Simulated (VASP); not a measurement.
# Al (Fm-3m) in VASP: notebook, part 2 of 2

VASP 6.6.1. The steps go on from the part before.

## 3. Single point, r2SCAN+rVV10 (17.28 Å³/atom)

This run uses another cell than the first one, of 17.28 Å³/atom.

The input, POSCAR:

```
Al
1.0
    0.0000000000      2.0517858951      2.0517858951
    2.0517858951      0.0000000000      2.0517858951
    2.0517858951      2.0517858951      0.0000000000
Al
1
Direct
    0.0000000000      0.0000000000      0.0000000000
```

The input, INCAR.step1:

```
SYSTEM = Al
PREC     = Accurate       ! precision mode
ENCUT    = 550            ! plane-wave cutoff, eV
ISMEAR   = 0              ! smearing method
SIGMA    = 0.1            ! smearing width, eV
LREAL    = .False.        ! projectors in reciprocal space
LASPH    = .True.         ! aspherical terms in the spheres
NELM     = 120            ! most SCF steps
NBANDS   = 8              ! bands
GGA      = PE             ! functional
ALGO     = Normal         ! electronic algorithm
EDIFF    = 1E-5           ! SCF threshold, eV
LWAVE    = .True.         ! write WAVECAR
LCHARG   = .False.        ! write CHGCAR
GGA_COMPAT= .False.
```

The input, INCAR.step2:

```
SYSTEM = Al
PREC     = Accurate       ! precision mode
ENCUT    = 550            ! plane-wave cutoff, eV
EDIFF    = 1E-6           ! SCF threshold, eV
ISMEAR   = 0              ! smearing method
SIGMA    = 0.1            ! smearing width, eV
LREAL    = .False.        ! projectors in reciprocal space
LASPH    = .True.         ! aspherical terms in the spheres
NELM     = 120            ! most SCF steps
ALGO     = Normal         ! electronic algorithm
ISIF     = 2              ! what is computed and relaxed
LWAVE    = .False.        ! write WAVECAR
LCHARG   = .False.        ! write CHGCAR
METAGGA  = R2SCAN         ! meta-GGA
LMIXTAU  = .True.       
LUSE_VDW = .True.       
IVDW_NL  = 2            
BPARAM   = 11.95        
CPARAM   = 0.0093       
NBANDS   = 8              ! bands
ISTART   = 1            
GGA_COMPAT= .False.
```

The input, KPOINTS:

```
regular mesh
0
Gamma
  18 18 18
  0 0 0
```

Potentials or basis: VASP PAW PBE potentials, release 64 (Al).

The run is started by

```bash
> cat potpaw_PBE.64/Al/POTCAR > POTCAR
> cp INCAR.step1 INCAR
> mpirun -np 1 vasp_std > vasp.out
> cp INCAR.step2 INCAR
> mpirun -np 1 vasp_std > vasp.out
```

It took 81 s on 1 thread of Intel Xeon 8481C, shared host; peak memory 0.22 GiB.

It converged, with:

- Free energy: -6.6370 eV
- Pressure: -6.8 GPa
- Band gap on the k mesh: zero (an odd number of electrons rules out a gap without spin polarisation)

Levels at points of the mesh, in eV from the Fermi level:
| k point | band 1 | band 2 | band 3 | band 4 |
| --- | --- | --- | --- | --- |
| (0.00, 0.00, 0.00) | -11.51 | 13.07 | 13.07 | 13.07 |
| (0.50, 0.00, 0.00) | -4.81 | -4.47 | 11.81 | 11.81 |
| (0.50, 0.50, 0.00) | -3.05 | -1.63 | 5.46 | 5.78 |

Caveat: the cell stands under tension; the PAW data sets were made with another functional, which shifts forces and pressure a little.

## 4. Single point, r2SCAN+rVV10 (14.42 Å³/atom)

This run uses another cell than the first one, of 14.42 Å³/atom.

The input, POSCAR:

```
Al
1.0
    0.0000000000      1.9319846495      1.9319846495
    1.9319846495      0.0000000000      1.9319846495
    1.9319846495      1.9319846495      0.0000000000
Al
1
Direct
    0.0000000000      0.0000000000      0.0000000000
```

The input, INCAR.step1:

```
SYSTEM = Al
PREC = Accurate
ENCUT = 550
ISMEAR = 0
SIGMA = 0.1
LREAL = .False.
LASPH = .True.
NELM = 120
NBANDS = 8
GGA = PE
ALGO = Normal
EDIFF = 1E-5
LWAVE = .True.
LCHARG = .False.
GGA_COMPAT = .False.
```

The input, INCAR.step2:

```
SYSTEM = Al
PREC = Accurate
ENCUT = 550
EDIFF = 1E-6
ISMEAR = 0
SIGMA = 0.1
LREAL = .False.
LASPH = .True.
NELM = 120
ALGO = Normal
ISIF = 2
LWAVE = .False.
LCHARG = .True.
METAGGA = R2SCAN
LMIXTAU = .True.
LUSE_VDW = .True.
IVDW_NL = 2
BPARAM = 11.95
CPARAM = 0.0093
LELF = .True.
LVHAR = .True.
NBANDS = 8
ISTART = 1
GGA_COMPAT = .False.
```

KPOINTS is that of step 3.

The run is started by

```bash
> cat potpaw_PBE.64/Al/POTCAR > POTCAR
> cp INCAR.step1 INCAR
> mpirun -np 1 vasp_std > vasp.out
> cp INCAR.step2 INCAR
> mpirun -np 1 vasp_std > vasp.out
```

Run time: 89 s. Hardware: 1 thread of Intel Xeon 8481C, shared host; peak memory 0.22 GiB.

It converged, with:

```
Free energy            : -6.6298 eV
Pressure               : 10.5 GPa
Band gap on the k mesh : zero (an odd number of electrons rules out a gap without spin polarisation)
```

Levels at points of the mesh, in eV from the Fermi level:
```csv
k point,band 1,band 2,band 3,band 4
"(0.00, 0.00, 0.00)",-12.83,14.11,14.11,14.11
"(0.50, 0.00, 0.00)",-5.57,-4.73,12.74,12.74
"(0.50, 0.50, 0.00)",-3.49,-1.74,5.49,6.71
```

Caveat: the cell stands under pressure; the PAW data sets were made with another functional, which shifts forces and pressure a little.

## 5. Single point, r2SCAN+rVV10 (16.32 Å³/atom)

This run uses another cell than the first one, of 16.32 Å³/atom.

The input, POSCAR:

```
Al
1.0
    0.0000000000      2.0134257360      2.0134257360
    2.0134257360      0.0000000000      2.0134257360
    2.0134257360      2.0134257360      0.0000000000
Al
1
Direct
    0.0000000000      0.0000000000      0.0000000000
```

The input, INCAR.step1:

```
SYSTEM = Al
ALGO = Normal ; EDIFF = 1E-5
ENCUT = 550 ; GGA = PE
GGA_COMPAT = .False. ; ISMEAR = 0
LASPH = .True. ; LCHARG = .False.
LREAL = .False. ; LWAVE = .True.
NBANDS = 8 ; NELM = 120
PREC = Accurate ; SIGMA = 0.1
```

The input, INCAR.step2:

```
SYSTEM = Al
ALGO = Normal ; BPARAM = 11.95
CPARAM = 0.0093 ; EDIFF = 1E-6
ENCUT = 550 ; GGA_COMPAT = .False.
ISIF = 2 ; ISMEAR = 0
ISTART = 1 ; IVDW_NL = 2
LASPH = .True. ; LCHARG = .False.
LMIXTAU = .True. ; LREAL = .False.
LUSE_VDW = .True. ; LWAVE = .False.
METAGGA = R2SCAN ; NBANDS = 8
NELM = 120 ; PREC = Accurate
SIGMA = 0.1
```

The input, KPOINTS:

```
k-points
0
Gamma
  18 18 18
  0 0 0
```

The run is started by

```bash
> cat potpaw_PBE.64/Al/POTCAR > POTCAR
> cp INCAR.step1 INCAR
> mpirun -np 1 vasp_std > vasp.out
> cp INCAR.step2 INCAR
> mpirun -np 1 vasp_std > vasp.out
```

Wall time 52 s (1 thread of Intel Xeon 8481C, shared host); peak memory 0.22 GiB.

Results (log left out):

```
Free energy            : -6.6663 eV
Pressure               : -2.8 GPa
Band gap on the k mesh : zero (an odd number of electrons rules out a gap without spin polarisation)
```

Levels at points of the mesh, in eV from the Fermi level:
```
           k point  band 1  band 2  band 3  band 4
(0.00, 0.00, 0.00)  -11.92   13.38   13.38   13.38
(0.50, 0.00, 0.00)   -5.04   -4.55   12.13   12.13
(0.50, 0.50, 0.00)   -3.19   -1.66    5.47    6.05
```

Caveat: the PAW data sets were made with another functional, which shifts forces and pressure a little.

## 6. Single point, r2SCAN+rVV10 (16.80 Å³/atom)

This run uses another cell than the first one, of 16.80 Å³/atom.

The input, POSCAR:

```
Al
1.0
    0.0000000000      2.0327867866      2.0327867866
    2.0327867866      0.0000000000      2.0327867866
    2.0327867866      2.0327867866      0.0000000000
Al
1
Direct
    0.0000000000      0.0000000000      0.0000000000
```

The input, INCAR.step1:

```
ALGO = Normal
EDIFF = 1E-5
ENCUT = 550
GGA = PE
GGA_COMPAT = F
ISMEAR = 0
LASPH = T
LCHARG = F
LREAL = F
LWAVE = T
NBANDS = 8
NELM = 120
PREC = Accurate
SIGMA = 0.1
```

The input, INCAR.step2:

```
ALGO = Normal
BPARAM = 11.95
CPARAM = 0.0093
EDIFF = 1E-6
ENCUT = 550
GGA_COMPAT = F
ISIF = 2
ISMEAR = 0
ISTART = 1
IVDW_NL = 2
LASPH = T
LCHARG = F
LMIXTAU = T
LREAL = F
LUSE_VDW = T
LWAVE = F
METAGGA = R2SCAN
NBANDS = 8
NELM = 120
PREC = Accurate
SIGMA = 0.1
```

The input, KPOINTS:

```
k-points
0
Gamma
  18 18 18
```

Potentials or basis: VASP PAW PBE potentials, release 64 (Al).

The run is started by

```bash
> cat potpaw_PBE.64/Al/POTCAR > POTCAR
> cp INCAR.step1 INCAR
> mpirun -np 1 vasp_std > vasp.out
> cp INCAR.step2 INCAR
> mpirun -np 1 vasp_std > vasp.out
```

OUTCAR:

```text
BPARAM = 11.95
   EDIFF = 1E-6
   ENCUT = 550
   ISIF = 2
   ISMEAR = 0
   ISTART = 1
   IVDW_NL = 2
   LASPH = T
   LREAL = F
   METAGGA = R2SCAN
   NELM = 120
   PREC = Accurate

 ion  position               nearest neighbor table
   1  0.000  0.000  0.000-

  LATTYP: Found a face centered cubic cell.
 ALAT       =     4.0655735732

  Lattice vectors:

 A1 = (   0.0000000000,   2.0327867866,   2.0327867866)
 A2 = (   2.0327867866,   0.0000000000,   2.0327867866)
 A3 = (   2.0327867866,   2.0327867866,   0.0000000000)

Analysis of symmetry for initial positions (statically):
=====================================================================
 Subroutine PRICEL returns:
 Original cell was already a primitive cell.

 Routine SETGRP: Setting up the symmetry group for a
 face centered cubic supercell.

 Subroutine GETGRP returns: Found 48 space group operations
 (whereof 48 operations were pure point group operations)
 out of a pool of 48 trial point group operations.

The static configuration has the point symmetry O_h .

Analysis of symmetry for dynamics (positions and initial velocities):
=====================================================================
[... 158 lines left out ...]

 E-fermi :   7.8223     XC(G=0): -10.8464

 val. band max:        7.8197675092   @ k =  -0.4444   0.3333   0.1111
 cond. band min:       7.8464911178   @ k =  -0.2222   0.3889   0.1667
 fundamental gap:      0.0267236086
 Fermi energy:         7.8223388542

 k-point     1 :       0.0000    0.0000    0.0000
  band No.  band energies     occupation
      1      -3.8892      2.00000
      2      21.0448      0.00000
      3      21.0448      0.00000
      4      21.0448      0.00000
      5      22.7936      0.00000
      6      22.7936      0.00000
      7      22.7936      0.00000
      8      25.0579      0.00000
[... 243 lines left out ...]
 k-point    24 :      -0.2222    0.0556    0.0000
  band No.  band energies     occupation
      1      -2.1638      2.00000
      2      11.8660      0.00000
      3      17.6130      0.00000
      4      20.6086      0.00000
      5      22.4476      0.00000
      6      23.5630      0.00000
      7      24.0364      0.00000
      8      26.3236      0.00000

 [... further k-points ...]
[... 5 lines left out ...]
  --------------------------------------------------------------------------------------
  -------------------------------------------------------------------------------------
  Total       -0.5206439     -0.5206439     -0.5206439     -0.0000000      0.0000000      0.0000000
  in kB      -49.6530488    -49.6530488    -49.6530488     -0.0000000      0.0000000      0.0000000
  external PRESSURE =     -49.6530488 kB  Pullay stress =       0.0000000 kB

 VOLUME and BASIS-vectors are now :
 -----------------------------------------------------------------------------
  energy-cutoff  :      550.00
  volume of cell :       16.80
      direct lattice vectors                 reciprocal lattice vectors
     0.000000000  2.032786787  2.032786787    -0.245967754  0.245967754  0.245967754
     2.032786787  0.000000000  2.032786787     0.245967754 -0.245967754  0.245967754
     2.032786787  2.032786787  0.000000000     0.245967754  0.245967754 -0.245967754

 POSITION                                       TOTAL-FORCE (eV/Angst)
 -----------------------------------------------------------------------------------
      0.00000      0.00000      0.00000         0.000000      0.000000      0.000000
 -----------------------------------------------------------------------------------
    total drift:                               -0.000000     -0.000000     -0.000000

  FREE ENERGIE OF THE ION-ELECTRON SYSTEM (eV)
  ---------------------------------------------------
  free  energy   TOTEN  =        -6.6545094671 eV

  energy  without entropy=       -6.6516516396  energy(sigma->0) =       -6.65308055
```

Wall time 82 s (1 thread of Intel Xeon 8481C, shared host); peak memory 0.22 GiB.

Results:

```yaml
Free_energy: -6.6545 eV
Pressure: -5.0 GPa
Band_gap_on_the_k_mesh: zero (an odd number of electrons rules out a gap without spin polarisation)
```

Caveat: the cell stands under tension; the PAW data sets were made with another functional, which shifts forces and pressure a little.

## 7. Summary

| cell | gap on the mesh (eV) | pressure (GPa) |
| --- | --- | --- |
| a = 2.791 Å, angles 60.0°, 1 atom | none | 2.7 |
| a = 2.902 Å, angles 60.0°, 1 atom | none | -6.8 |
| a = 2.732 Å, angles 60.0°, 1 atom | none | 10.5 |
| a = 2.847 Å, angles 60.0°, 1 atom | none | -2.8 |
| a = 2.875 Å, angles 60.0°, 1 atom | none | -5.0 |

Alike in all rows: task single point; level r2SCAN+rVV10; potentials or basis VASP PAW PBE potentials, release 64 (Al); no spin polarisation; k mesh 18 × 18 × 18; cutoff (eV) 550; smearing gaussian 0.1 eV.

Caveats: the PAW data sets were made with another functional, which shifts forces and pressure a little; the cell stands under tension (at least some runs); the cell stands under pressure (at least some runs).

Absolute energies hang on the potentials; compare differences alone.

The gap in the log of VASP goes by the Fermi energy; the results here count the filled bands.